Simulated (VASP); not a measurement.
Wanted: the native input for a VASP 6.6.1 run.

```yaml
Task: single point
Functional: LDA
Potentials_or_basis: VASP PAW LDA potentials, release 64 (Mo_sv, S)
Cutoff: 520 eV
k_mesh: 12 × 12 × 12
Occupations: fermi-dirac, width 0.1 eV
Spin: no spin polarisation
Dipole_correction: no
Further_INCAR_settings: ALGO = Normal; EDIFF = 1e-06; NBANDS = 20
```

The structure of MoS2 lies in POSCAR:

```
MoS2
1.0
    1.5631445631      0.9024819343      5.9905924504
   -1.5631445631      0.9024819343      5.9905924504
    0.0000000000     -1.8049638686      5.9905924504
Mo S
1 2
Direct
    0.0000849214      0.0000849214      0.0000849214
    0.2471019553      0.2471019553      0.2471019553
    0.4198131232      0.4198131232      0.4198131232
```

These files were run (other wordings do the same):

INCAR

```
PREC = Accurate ; ENCUT = 520
EDIFF = 1E-6 ; ISMEAR = -1
SIGMA = 0.1 ; LREAL = F
LASPH = T ; NELM = 80
ALGO = Normal ; ISIF = 2
LWAVE = F ; LCHARG = F
NBANDS = 20
```

KPOINTS

```
regular mesh
0
Gamma
  12 12 12
```

Potentials or basis: VASP PAW LDA potentials, release 64 (Mo_sv, S).

Launch:

```bash
$ cat potpaw_LDA.64/Mo_sv/POTCAR potpaw_LDA.64/S/POTCAR > POTCAR
$ mpirun -np 1 vasp_std > vasp.out
```

It gave:

* Pressure: 0.1 GPa
* Largest force: 0.016 eV/Å
* Band gap on the k mesh: 0.75 eV (least direct gap 1.84 eV)

Wall time 4.5 min on 1 thread of Intel(R) Xeon(R) 6975P-C (Granite Rapids) (shared host), peak memory 0.37 GiB.
